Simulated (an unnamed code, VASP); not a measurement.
**AlGa2: VASP beside the unnamed code**

File INCAR:

```
PREC     = Accurate       # precision mode
ENCUT    = 600            # plane-wave cutoff, eV
EDIFF    = 1E-6           # SCF threshold, eV
ISMEAR   = 0              # smearing method
SIGMA    = 0.1            # smearing width, eV
LREAL    = False          # projectors in reciprocal space
LASPH    = True           # aspherical terms in the spheres
NELM     = 80             # most SCF steps
ALGO     = Normal         # electronic algorithm
ISIF     = 3              # what is computed and relaxed
LWAVE    = False          # write WAVECAR
LCHARG   = False          # write CHGCAR
GGA      = PE             # functional
IBRION   = 2              # ionic algorithm
NSW      = 90             # ionic steps
EDIFFG   = -0.04          # ionic threshold
```

Contents of KPOINTS:

```
regular mesh
0
Gamma
  6 6 6
```

POSCAR

```
AlGa2
1.0
    0.0000000000      2.9465675600      2.9465675600
    2.9465675600      0.0000000000      2.9465675600
    2.9465675600      2.9465675600      0.0000000000
Al Ga
1 2
Direct
    0.0000000000      0.0000000000      0.0000000000
    0.2500000000      0.2500000000      0.2500000000
    0.7500000000      0.7500000000      0.7500000000
```

Input for the unnamed code:

```yaml
crystal:
  lattice:
    - [0.0, 2.94656756, 2.94656756]
    - [2.94656756, 0.0, 2.94656756]
    - [2.94656756, 2.94656756, 0.0]
  atoms:
    - { symbol: Al, position: [0.0, 0.0, 0.0] }
    - { symbol: Ga, position: [0.25, 0.25, 0.25] }
    - { symbol: Ga, position: [0.75, 0.75, 0.75] }
basis:
  ecutwfc: 420
kpoints:
  mp_grid: { grid: [6, 6, 6] }
hamiltonian:
  xc: pbe
scf:
  occupations: { method: gaussian, width: 0.1 }
  lower_state_search: "off"
output:
  forces: true
  stress: true
  eigenvalues: true
relax:
  adjacent_minimum: "off"
  f_tol: 0.04
  max_steps: 70
  cell: { stress_tol: 0.4 }
```

Change from the starting cell: species swapped into the Ga2Pt type (Fm-3m, No. 225).

Alike in both runs: task relaxation of cell and atoms; functional PBE; k mesh 6 × 6 × 6; occupations gaussian, width 0.1 eV; no spin polarisation.

|  | VASP | unnamed code |
| --- | --- | --- |
| version | VASP 6.6.1 | unnamed code |
| potentials or method | VASP PAW PBE potentials, release 64 (Al, Ga_d), cutoff 600 eV | scalar-relativistic, plane waves, PAW |
| valence electrons in the cell | 29 | 29 |

```csv
,VASP,unnamed code,unnamed code less VASP
"gap on the k mesh at the Fermi level, each at its own relaxed structure (eV)",none,none,-
relaxed volume (Å³/atom),20.23,20.17,-0.055
relaxed cell length with the largest relative difference (Å),4.411,4.407,-0.0040
```

A gap of «none» marks a metal or a gap that the smearing closes.

Noted on VASP's run: the volume moved by over 15 %.

How long it took:

- unnamed code: 4.5 s of wall time on 1 thread of an Intel Xeon Platinum 8488C (Sapphire Rapids), started by `dft run input.yaml --threads 1 --pin off --max-ram 2048MiB --backend cpu --events-out ev --progress --plain --runs-dir out`.

Each time is that of a single run on a shared host, so it is rough. The unnamed code's time covers its whole relaxation, of 5 steps. The unnamed code was a development build. These times show the scale of the cost.
